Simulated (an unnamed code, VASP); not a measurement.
## Os: VASP beside the unnamed code

The input INCAR:

```
PREC     = Accurate       # precision mode
ENCUT    = 520            # plane-wave cutoff, eV
EDIFF    = 1E-6           # SCF threshold, eV
ISMEAR   = -1             # smearing method
SIGMA    = 0.05           # smearing width, eV
LREAL    = F              # projectors in reciprocal space
LASPH    = T              # aspherical terms in the spheres
NELM     = 100            # most SCF steps
ALGO     = Fast           # electronic algorithm
ISIF     = 2              # what is computed and relaxed
LWAVE    = F              # write WAVECAR
LCHARG   = F              # write CHGCAR
GGA      = PE             # functional
NBANDS   = 42             # bands
```

File KPOINTS:

```
regular mesh
0
Gamma
  6 6 6
```

Contents of POSCAR:

```
Os
1.0
    5.1057859893      0.0000000000      0.0000000000
    0.0000000000      4.6444956500      0.0000000000
   -1.3829965296      0.0000000000      4.9446198231
Os
8
Direct
    0.8620818000      0.1580433800      0.1386956200
    0.1379182000      0.6580433800      0.3613043800
    0.1379182000      0.8419566200      0.8613043800
    0.8620818000      0.3419566200      0.6386956200
    0.3933279900      0.1617895400      0.2959952400
    0.6066720100      0.6617895400      0.2040047600
    0.6066720100      0.8382104600      0.7040047600
    0.3933279900      0.3382104600      0.7959952400
```

Contents of input.yaml:

```yaml
crystal:
  lattice:
    - [5.1057859893, 0.0, 0.0]
    - [0.0, 4.64449565, 0.0]
    - [-1.3829965296, 0.0, 4.9446198231]
  atoms:
    - { symbol: Os, position: [0.8620818, 0.15804338, 0.13869562] }
    - { symbol: Os, position: [0.1379182, 0.65804338, 0.36130438] }
    - { symbol: Os, position: [0.1379182, 0.84195662, 0.86130438] }
    - { symbol: Os, position: [0.8620818, 0.34195662, 0.63869562] }
    - { symbol: Os, position: [0.39332799, 0.16178954, 0.29599524] }
    - { symbol: Os, position: [0.60667201, 0.66178954, 0.20400476] }
    - { symbol: Os, position: [0.60667201, 0.83821046, 0.70400476] }
    - { symbol: Os, position: [0.39332799, 0.33821046, 0.79599524] }
hamiltonian:
  xc: pbe
  pseudopotentials: { kind: paw }
kpoints:
  mp_grid: { grid: [6, 6, 6] }
scf:
  occupations: { method: fermi_dirac, width: 0.05 }
output:
  forces: true
  stress: true
  eigenvalues: true
```

Alike in both runs: task single point; functional PBE; k mesh 6 × 6 × 6; occupations fermi-dirac, width 0.05 eV; no spin polarisation.

|  | VASP | unnamed code |
| --- | --- | --- |
| version | VASP 6.6.1 | unnamed code |
| potentials or method | VASP PAW PBE potentials, release 64 (Os) | unnamed-code PAW |
| plane-wave cutoff (eV) | 520 | 420 |
| valence electrons in the cell | 64 | 128 |

The unnamed code gave:

- gap on the k mesh at the Fermi level (eV): none
- pressure (GPa): 3.8
- traceless stress, the component that is largest in VASP (GPa): 0.39
- rms of the force components (eV/Å): 0.015

**Question.** Estimate VASP's values.

**Answer.** gap on the k mesh at the Fermi level (eV): none; pressure (GPa): 3.6; traceless stress, the component that is largest in VASP (GPa): 0.36; rms of the force components (eV/Å): 0.017.

Atom by atom the forces differ by 0.011 eV/Å (rms over components). A gap of «none» marks a metal or a gap that the smearing closes. The functional is the same, so the differences come from potentials, cutoffs and numerics. VASP's potentials hold 64 valence electrons a cell and the unnamed code's 128, so a difference there can come from the potentials and not from the codes.

Neither program's run includes spin-orbit coupling.

Cost of the runs:

- unnamed code: 9.6 s of wall time on 4 threads of an Arm Neoverse V1, started by `dft run input.yaml --threads 4 --pin off --max-ram 10240MiB --backend cpu --events-out ev --progress --plain --runs-dir out`.

Each run was timed once on a host shared with other jobs, which can slow it. A run may also have computed things that aren't shown. The unnamed code was a development build. These times show the scale of the cost.
